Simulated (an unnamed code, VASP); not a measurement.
# W in VASP and in the unnamed code

INCAR

```
SYSTEM = W
ALGO = Fast ; EDIFF = 1E-6
ENCUT = 520 ; GGA = PE
ISIF = 2 ; ISMEAR = 0
LASPH = .True. ; LCHARG = .False.
LREAL = .False. ; LWAVE = .False.
NBANDS = 13 ; NELM = 60
PREC = Accurate ; SIGMA = 0.15
```

File KPOINTS:

```
k-points
0
Gamma
  22 22 22
  0 0 0
```

The input POSCAR:

```
W
1.0
   -1.8494780306      1.6402128979      1.6402128979
    1.6402128979     -1.8494780306      1.6402128979
    1.6402128979      1.6402128979     -1.8494780306
W
1
Direct
    0.0000000000      0.0000000000      0.0000000000
```

Input for the unnamed code:

```yaml
crystal:
  lattice:
    - [-1.8494780306, 1.6402128979, 1.6402128979]
    - [1.6402128979, -1.8494780306, 1.6402128979]
    - [1.6402128979, 1.6402128979, -1.8494780306]
  atoms:
    - { symbol: W, position: [0.0, 0.0, 0.0] }
basis:
  ecutwfc: 420
kpoints:
  mp_grid: { grid: [22, 22, 22] }
hamiltonian:
  xc: pbe
  pseudopotentials: { kind: paw, paw: { folder: soft_1 } }
scf:
  occupations: { method: gaussian, width: 0.15 }
output:
  forces: true
  stress: true
  eigenvalues: true
```

Alike in both runs: task single point; functional PBE; k mesh 22 × 22 × 22; occupations gaussian, width 0.15 eV; no spin polarisation.

|  | VASP | unnamed code |
| --- | --- | --- |
| version | VASP 6.6.1 | unnamed code |
| potentials or method | VASP PAW PBE potentials, release 64 (W_sv) | scalar-relativistic, plane waves, PAW |
| plane-wave cutoff (eV) | 520 | 420 |
| valence electrons in the cell | 14 | 14 |

The unnamed code gave:

- gap on the k mesh at the Fermi level (eV): none
- pressure (GPa): -9.9
- traceless stress, the component that is largest in VASP (GPa): 23.15

Which values does VASP return?

gap on the k mesh at the Fermi level (eV): none; pressure (GPa): -9.2; traceless stress, the component that is largest in VASP (GPa): 23.65.

A gap of «none» marks a metal or a gap that the smearing closes.

Spin-orbit coupling is off throughout.

How long it took:

- unnamed code: 8.8 s of wall time on 1 thread of an Arm Neoverse V2, started by `dft run input.yaml --threads 1 --pin off --max-ram 2048MiB --backend cpu --events-out ev --progress --plain --runs-dir out`.

Each run was timed once on a shared host, so it is rough. A time includes anything else that the run computed. The unnamed code was a development build. These times show the scale of the cost.
